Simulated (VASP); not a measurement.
# Lu (Pm-3m) in VASP: notebook

Lu is run at these levels: r2SCAN; tasks: single point, relaxation of cell and atoms.

All numbers are computed with VASP 6.6.1; they aren't measurements. Logs are shortened: lines on timing, memory, paths and dates and some standing lists are left out, and cuts for length are marked.

**1. The cell of the first run**

The structure is cubic, space group Pm-3m (No. 221). The conventional cell has a = 3.216 Å, b = 3.216 Å, c = 3.216 Å, α = 90.00°, β = 90.00°, γ = 90.00°. Within 4.2 Å of Lu (site symmetry m-3m) lie 6 Lu at 3.22 Å.

This isn't the form of Lu at room conditions, which is hcp.

**2. Single point, r2SCAN (33.28 Å³/atom)**

The input, POSCAR:

```
Lu
1.0
    3.2164959111      0.0000000000      0.0000000000
    0.0000000000      3.2164959111      0.0000000000
    0.0000000000      0.0000000000      3.2164959111
Lu
1
Direct
    0.0000000000      0.0000000000      0.0000000000
```

The input, INCAR.step1:

```
SYSTEM = Lu
PREC = Accurate
ENCUT = 520
ISMEAR = -1
SIGMA = 0.1
LREAL = .FALSE.
LASPH = .TRUE.
NELM = 100
NBANDS = 18
GGA = PE
ALGO = Normal
EDIFF = 1E-4
LWAVE = .TRUE.
LCHARG = .FALSE.
```

The input, INCAR.step2:

```
SYSTEM = Lu
PREC = Accurate
ENCUT = 520
EDIFF = 1E-7
ISMEAR = -1
SIGMA = 0.1
LREAL = .FALSE.
LASPH = .TRUE.
NELM = 100
ALGO = Normal
ISIF = 2
LWAVE = .FALSE.
LCHARG = .FALSE.
METAGGA = R2SCAN
LMIXTAU = .TRUE.
NBANDS = 18
ISTART = 1
```

The input, KPOINTS:

```
regular mesh
0
G
  11 11 11
  0 0 0
```

Potentials or basis: VASP PAW PBE potentials, release 64 (Lu).

On the command line:

```bash
$ cat potpaw_PBE.64/Lu/POTCAR > POTCAR
$ cp INCAR.step1 INCAR
$ mpirun -np 1 vasp_std > vasp.out
$ cp INCAR.step2 INCAR
$ mpirun -np 1 vasp_std > vasp.out
```

OUTCAR:

```text
SYSTEM = Lu
   PREC = Accurate
   ENCUT = 520
   EDIFF = 1E-7
   ISMEAR = -1
   LREAL = .FALSE.
   LASPH = .TRUE.
   NELM = 100
   ISIF = 2
   METAGGA = R2SCAN
   ISTART = 1

 ion  position               nearest neighbor table
   1  0.000  0.000  0.000-

  LATTYP: Found a simple cubic cell.
 ALAT       =     3.2164959111

  Lattice vectors:

 A1 = (   3.2164959111,   0.0000000000,   0.0000000000)
 A2 = (   0.0000000000,   3.2164959111,   0.0000000000)
 A3 = (   0.0000000000,   0.0000000000,   3.2164959111)

Analysis of symmetry for initial positions (statically):
=====================================================================
 Subroutine PRICEL returns:
 Original cell was already a primitive cell.

 Routine SETGRP: Setting up the symmetry group for a
 simple cubic supercell.

 Subroutine GETGRP returns: Found 48 space group operations
 (whereof 48 operations were pure point group operations)
 out of a pool of 48 trial point group operations.

The static configuration has the point symmetry O_h .

Analysis of symmetry for dynamics (positions and initial velocities):
=====================================================================
 Subroutine PRICEL returns:
 Original cell was already a primitive cell.

 Routine SETGRP: Setting up the symmetry group for a
 simple cubic supercell.

 Subroutine GETGRP returns: Found 48 space group operations
 (whereof 48 operations were pure point group operations)
 out of a pool of 48 trial point group operations.

The dynamic configuration has the point symmetry O_h .

 Subroutine INISYM returns: Found 48 space group operations
 (whereof 48 operations are pure point group operations),
 and found     1 'primitive' translations

----------------------------------------------------------------------------------------

                                     Primitive cell

  volume of cell :      33.2774

  direct lattice vectors                    reciprocal lattice vectors
     3.216495911  0.000000000  0.000000000     0.310897333  0.000000000  0.000000000
     0.000000000  3.216495911  0.000000000     0.000000000  0.310897333  0.000000000
     0.000000000  0.000000000  3.216495911     0.000000000  0.000000000  0.310897333

  length of vectors
     3.216495911  3.216495911  3.216495911     0.310897333  0.310897333  0.310897333

  position of ions in fractional coordinates (direct lattice)
     0.000000000  0.000000000  0.000000000

  ion indices of the primitive-cell ions
   primitive index   ion index
                 1           1

----------------------------------------------------------------------------------------

 KPOINTS: regular mesh

Automatic generation of k-mesh.
 Grid dimensions read from file:
 generate k-points for:   11   11   11

 Generating k-lattice:

  Cartesian coordinates                     Fractional coordinates (reciprocal lattice)
     0.028263394  0.000000000  0.000000000     0.090909091  0.000000000  0.000000000
     0.000000000  0.028263394  0.000000000     0.000000000  0.090909091  0.000000000
     0.000000000  0.000000000  0.028263394     0.000000000  0.000000000  0.090909091

  Length of vectors
     0.028263394  0.028263394  0.028263394

  Shift w.r.t. Gamma in fractional coordinates (k-lattice)
     0.000000000  0.000000000  0.000000000

 Subroutine IBZKPT returns following result:
 ===========================================

 Found     56 irreducible k-points:

 Following reciprocal coordinates:
            Coordinates               Weight
  0.000000  0.000000  0.000000      1.000000
  0.090909  0.000000  0.000000      6.000000
  0.181818  0.000000  0.000000      6.000000
  0.272727  0.000000  0.000000      6.000000
  0.363636  0.000000  0.000000      6.000000
  0.454545  0.000000  0.000000      6.000000
[... 16 lines left out ...]
  0.181818  0.090909  0.090909     24.000000
  0.272727  0.090909  0.090909     24.000000
 [... further k-points ...]
   k-points           NKPTS =     56   k-points in BZ     NKDIM =     56   number of bands    NBANDS=     18
   number of dos      NEDOS =    301   number of ions     NIONS =      1
   total plane-waves  NPLWV =  13824
   dimension x,y,z NGX =    24 NGY =   24 NGZ =   24
   dimension x,y,z NGXF=    48 NGYF=   48 NGZF=   48
   ions per type =               1
   NGX,Y,Z   is equivalent  to a cutoff of  12.40, 12.40, 12.40 a.u.
   NGXF,Y,Z  is equivalent  to a cutoff of  24.81, 24.81, 24.81 a.u.
 SYSTEM =  Lu
   PREC   = accura    normal or accurate (medium, high low for compatibility)
   ISTART =      1    job   : 0-new  1-cont  2-samecut
   ICHARG =      0    charge: 1-file 2-atom 10-const
   ISPIN  =      1    spin polarized calculation?
   LNONCOLLINEAR =      F non collinear calculations
   LSORBIT =      F    spin-orbit coupling
   LASPH  =      T    aspherical Exc in radial PAW
   ENCUT  =  520.0 eV  38.22 Ry    6.18 a.u.   5.98  5.98  5.98*2*pi/ulx,y,z
   NELM   =    100;   NELMIN=  2; NELMDL=  0     # of ELM steps
   EDIFF  = 0.1E-06   stopping-criterion for ELM
   LREAL  =      F    real-space projection
   EDIFFG = 0.1E-05   stopping-criterion for IOM
   NSW    =      0    number of steps for IOM
   IBRION =     -1    ionic relax: 0-MD 1-quasi-New 2-CG
   NFREE  =      0    steps in history (QN), initial steepest desc. (CG)
   ISIF   =      2    stress and relaxation
   ISYM   =      2    0-nonsym 1-usesym 2-fastsym
   POTIM  = 0.5000    time-step for ionic-motion
   TEBEG  =    0.0;   TEEND  =   0.0 temperature during run
   PSTRESS=    0.0 pullay stress
   NELECT =      25.0000    total number of electrons
   NUPDOWN=      -1.0000    fix difference up-down
   EMIN   =  10.00;   EMAX   =-10.00  energy-range for DOS
   EFERMI =   0.00;   METHOD = LEGACY
   ISMEAR =    -1;   SIGMA  =   0.10  broadening in eV -4-tet -1-fermi 0-gaus
   EFERMI_NEDOS =   21; number of points for ismear=-14 and -15
   IALGO  =     38    algorithm
   IMIX   =      4    mixing-type and parameters
     AMIX     =   0.40;   BMIX     =  1.00
     AMIX_MAG =   1.60;   BMIX_MAG =  1.00
  volume/ion in A,a.u.               =      33.28       224.57
  Fermi-wavevector in a.u.,A,eV,Ry     =   1.488236  2.812358 30.134818  2.214847
  Thomas-Fermi vector in A             =   2.601296
   LORBIT       =      0    0 simple, 1 ext, 2 COOP (PROOUT), +10 PAW based schemes
   METAGGA = R2SCAN    functional components
   LHFCALC =     F    Hartree Fock is set to
   AEXX    =    0.0000 exact exchange contribution
   IVDW    =     0    specifies the selected vdW correction
   LEPSILON=     F    determine dielectric tensor
   LRPA    =     F    only Hartree local field effects (RPA)
 non-spin polarized calculation
  energy-cutoff  :      520.00
  volume of cell :       33.28
 maximum number of plane-waves:       912
 NGX is ok and might be reduce to    24

 number of electron      25.0000015 magnetization

 Free energy of the ion-electron system (eV)
  ---------------------------------------------------
  ext. energy  EPLUGINS =         0.00000000
  ---------------------------------------------------
  free energy    TOTEN  =       -37.14903441 eV

  energy without entropy =      -37.08818640  energy(sigma->0) =      -37.11861041

 E-fermi :   1.7300     XC(G=0): -10.8882

 val. band max:        1.7246564173   @ k =   0.3636   0.0909   0.0909
 cond. band min:       1.7324715000   @ k =   0.3636   0.1818   0.0909
 fundamental gap:      0.0078150827
 Fermi energy:         1.7300473094

 k-point     1 :       0.0000    0.0000    0.0000
  band No.  band energies     occupation
      1     -56.8504      2.00000
      2     -26.6099      2.00000
      3     -26.6099      2.00000
      4     -26.6099      2.00000
      5      -4.2497      2.00000
      6      -4.0509      2.00000
[... 10 lines left out ...]
     17       7.9316      0.00000
     18      12.6708      0.00000

 k-point     2 :       0.0909    0.0000    0.0000
  band No.  band energies     occupation
      1     -56.8483      2.00000
      2     -26.6526      2.00000
      3     -26.6063      2.00000
      4     -26.6063      2.00000
      5      -4.0784      2.00000
      6      -4.0537      2.00000
[... 10 lines left out ...]
     17       7.9539      0.00000
     18      11.7463      0.00000

 k-point     3 :       0.1818    0.0000    0.0000
  band No.  band energies     occupation
      1     -56.8427      2.00000
      2     -26.7654      2.00000
      3     -26.5967      2.00000
      4     -26.5967      2.00000
      5      -4.0611      2.00000
      6      -4.0531      2.00000
[... 10 lines left out ...]
     17       8.0146      0.00000
     18      10.3129      0.00000

 k-point     4 :       0.2727    0.0000    0.0000
  band No.  band energies     occupation
      1     -56.8353      2.00000
      2     -26.9099      2.00000
      3     -26.5840      2.00000
      4     -26.5840      2.00000
      5      -4.0755      2.00000
      6      -4.0706      2.00000
[... 10 lines left out ...]
     17       8.0957      0.00000
     18       9.4019      0.00000

 k-point     5 :       0.3636    0.0000    0.0000
  band No.  band energies     occupation
      1     -56.8285      2.00000
      2     -27.0395      2.00000
      3     -26.5723      2.00000
      4     -26.5723      2.00000
      5      -4.0945      2.00000
      6      -4.0790      2.00000
[... 10 lines left out ...]
     17       8.1721      0.00000
     18       9.3898      0.00000

 k-point     6 :       0.4545    0.0000    0.0000
  band No.  band energies     occupation
      1     -56.8245      2.00000
      2     -27.1152      2.00000
      3     -26.5654      2.00000
      4     -26.5654      2.00000
      5      -4.1051      2.00000
      6      -4.0839      2.00000
[... 307 lines left out ...]
 k-point    21 :       0.4545    0.4545    0.0000
  band No.  band energies     occupation
      1     -56.7991      2.00000
      2     -27.0487      2.00000
      3     -27.0475      2.00000
      4     -26.5230      2.00000
      5      -4.0925      2.00000
      6      -4.0923      2.00000
[... 10 lines left out ...]
     17       5.7930      0.00000
     18       9.6235      0.00000

 k-point    22 :       0.0909    0.0909    0.0909
  band No.  band energies     occupation
      1     -56.8441      2.00000
      2     -26.6496      2.00000
      3     -26.6428      2.00000
      4     -26.6428      2.00000
      5      -4.0502      2.00000
      6      -4.0502      2.00000
[... 10 lines left out ...]
     17       7.3264      0.00000
     18      12.2707      0.00000

 k-point    23 :       0.1818    0.0909    0.0909
  band No.  band energies     occupation
      1     -56.8385      2.00000
      2     -26.7573      2.00000
      3     -26.6370      2.00000
      4     -26.6329      2.00000
      5      -4.0567      2.00000
      6      -4.0496      2.00000
[... 10 lines left out ...]
     17       7.3637      0.00000
     18      11.1826      0.00000

 k-point    24 :       0.2727    0.0909    0.0909
  band No.  band energies     occupation
      1     -56.8312      2.00000
      2     -26.9006      2.00000
      3     -26.6238      2.00000
      4     -26.6198      2.00000
      5      -4.0719      2.00000
      6      -4.0657      2.00000
[... 10 lines left out ...]
     17       7.4692      0.00000
     18      10.1304      0.00000

 [... further k-points ...]

------------------------ aborting loop because EDIFF is reached ----------------------------------------

  FORCE on cell =-STRESS in cart. coord.  units (eV):
  Direction    XX          YY          ZZ          XY          YZ          ZX
  --------------------------------------------------------------------------------------
  -------------------------------------------------------------------------------------
  Total       -0.2085754     -0.2085754     -0.2085754      0.0000000      0.0000000     -0.0000000
  in kB      -10.0421027    -10.0421027    -10.0421027      0.0000000      0.0000000     -0.0000000
  external PRESSURE =     -10.0421027 kB  Pullay stress =       0.0000000 kB

 VOLUME and BASIS-vectors are now :
 -----------------------------------------------------------------------------
  energy-cutoff  :      520.00
  volume of cell :       33.28
      direct lattice vectors                 reciprocal lattice vectors
     3.216495911  0.000000000  0.000000000     0.310897333  0.000000000  0.000000000
     0.000000000  3.216495911  0.000000000     0.000000000  0.310897333  0.000000000
     0.000000000  0.000000000  3.216495911     0.000000000  0.000000000  0.310897333

 POSITION                                       TOTAL-FORCE (eV/Angst)
 -----------------------------------------------------------------------------------
      0.00000      0.00000      0.00000         0.000000      0.000000      0.000000
 -----------------------------------------------------------------------------------
    total drift:                                0.000000     -0.000000      0.000000

  FREE ENERGIE OF THE ION-ELECTRON SYSTEM (eV)
  ---------------------------------------------------
  free  energy   TOTEN  =       -37.1490344131 eV

  energy  without entropy=      -37.0881864007  energy(sigma->0) =      -37.11861041
```

It took 2.5 min on 1 thread of Intel Xeon 8259CL, shared host; peak memory 0.17 GiB.

What came out:

```yaml
Free_energy: -37.1490 eV
Pressure: -1.0 GPa
Band_gap_on_the_k_mesh: zero (an odd number of electrons rules out a gap without spin polarisation)
```

Levels at points of the mesh, in eV from the Fermi level:
| k point | band 8 | band 9 | band 10 | band 11 | band 12 | band 13 | band 14 | band 15 | band 16 | band 17 |
| --- | --- | --- | --- | --- | --- | --- | --- | --- | --- | --- |
| (0.00, 0.00, 0.00) | -5.78 | -5.76 | -5.76 | -5.76 | -5.72 | -0.32 | -0.32 | 6.20 | 6.20 | 6.20 |

Caveat: the PAW data sets were made with another functional, which shifts forces and pressure a little; spin-orbit coupling is left out, which moves the levels of the heavy elements.

**3. Single point, r2SCAN (34.56 Å³/atom)**

This run uses another cell than the first one, of 34.56 Å³/atom.

The input, POSCAR:

```
Lu
1.0
    3.2572153719      0.0000000000      0.0000000000
    0.0000000000      3.2572153719      0.0000000000
    0.0000000000      0.0000000000      3.2572153719
Lu
1
Direct
    0.0000000000      0.0000000000      0.0000000000
```

The input, INCAR.step1:

```
SYSTEM = Lu
ALGO = Normal
EDIFF = 1E-4
ENCUT = 520
GGA = PE
ISMEAR = -1
LASPH = .True.
LCHARG = .False.
LREAL = .False.
LWAVE = .True.
NBANDS = 18
NELM = 60
PREC = Accurate
SIGMA = 0.1
```

The input, INCAR.step2:

```
SYSTEM = Lu
ALGO = Normal
EDIFF = 1E-6
ENCUT = 520
ISIF = 2
ISMEAR = -1
ISTART = 1
LASPH = .True.
LCHARG = .True.
LELF = .True.
LMIXTAU = .True.
LREAL = .False.
LVHAR = .True.
LWAVE = .False.
METAGGA = R2SCAN
NBANDS = 18
NELM = 60
PREC = Accurate
SIGMA = 0.1
```

The input, KPOINTS:

```
k-points
0
Gamma
  11 11 11
  0 0 0
```

Potentials or basis: VASP PAW PBE potentials, release 64 (Lu).

On the command line:

```bash
$ cat potpaw_PBE.64/Lu/POTCAR > POTCAR
$ cp INCAR.step1 INCAR
$ mpirun -np 1 vasp_std > vasp.out
$ cp INCAR.step2 INCAR
$ mpirun -np 1 vasp_std > vasp.out
```

Run time: 2.7 min. Hardware: 1 thread of Intel Xeon 8259CL, shared host; peak memory 0.17 GiB.

It converged, with:

```
Free energy            : -37.1393 eV
Pressure               : -1.8 GPa
Band gap on the k mesh : zero (an odd number of electrons rules out a gap without spin polarisation)
```

Levels at points of the mesh, in eV from the Fermi level:
| k point | band 10 | band 11 | band 12 | band 13 | band 14 | band 15 |
| --- | --- | --- | --- | --- | --- | --- |
| (0.00, 0.00, 0.00) | -5.82 | -5.82 | -5.79 | -0.28 | -0.28 | 5.99 |

Caveat: the PAW data sets were made with another functional, which shifts forces and pressure a little; spin-orbit coupling is left out, which moves the levels of the heavy elements.

(Continued in part 2 of 2.)

The gap in the log of VASP goes by the Fermi energy; the results here count the filled bands.